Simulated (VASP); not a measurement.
**CoPtO2: single point with PBEsol**

The system is CoPtO2.

```xyz
4
Lattice="1.4051 0.8112 5.8989 -1.4051 0.8112 5.8989 0.0000 -1.6225 5.8989" Properties=species:S:1:pos:R:3 pbc="T T T"
Co    0.0000    0.0000    8.8483
Pt    0.0000    0.0000    0.0000
O     0.0000    0.0000   15.7104
O     0.0000    0.0000    1.9862
```

* Program: VASP 6.6.1
* Task: single point
* Functional: PBEsol
* Potentials or basis: VASP PAW PBE potentials, release 64 (Co, Pt, O)
* Cutoff: 520 eV
* k mesh: 18 × 18 × 18
* Occupations: gaussian, width 0.1 eV
* Spin: no spin polarisation
* Dipole correction: no
* Further INCAR settings: ALGO = Fast; EDIFF = 1e-06; NBANDS = 24

The pressure is 0.1 GPa, the largest force is 0.007 eV/Å and the band gap on the k mesh is zero (an odd number of electrons rules out a gap without spin polarisation).

Forces in eV/Å, atoms in the order of the input:
```
Co   0.000  0.000  0.000
Pt   0.000  0.000  0.000
O    0.000  0.000 -0.007
O    0.000  0.000  0.007
```

Stress tensor (GPa, compression positive):
```
-0.17  0.00  0.00
 0.00 -0.17  0.00
 0.00  0.00  0.61
```

Levels at points of the mesh, in eV from the Fermi level:
```
           k point  band 13  band 14  band 15  band 16  band 17  band 18  band 19  band 20
(0.00, 0.00, 0.00)    -1.94    -1.64    -1.64    -1.50     1.90     1.90     2.87     5.42
(0.50, 0.00, 0.00)    -1.21    -0.96     0.08     1.04     1.31     1.36     2.43     7.20
(0.50, 0.50, 0.00)    -1.20    -1.00     0.08     0.18     1.77     2.29     2.43     7.90
(0.50, 0.50, 0.50)    -1.86    -0.83    -0.71    -0.71     1.44     1.44     4.08     4.46
```

Wall time 83 min on 1 thread of Oxide Virtual Turin-like Processor (shared host), peak memory 0.76 GiB.

Caveat: the PAW data sets were made with another functional, which shifts forces and pressure a little; spin-orbit coupling is left out, which moves the levels of the heavy elements; an odd number of electrons without spin polarisation forces a metal; a magnetic or distorted state may lie lower; the run has no spin polarisation; semilocal functionals often make such compounds metallic where correlation or magnetic order opens a gap, which also shifts bond lengths. Spin polarisation is off, so any magnetic state and its effect on volume and gap are missing.
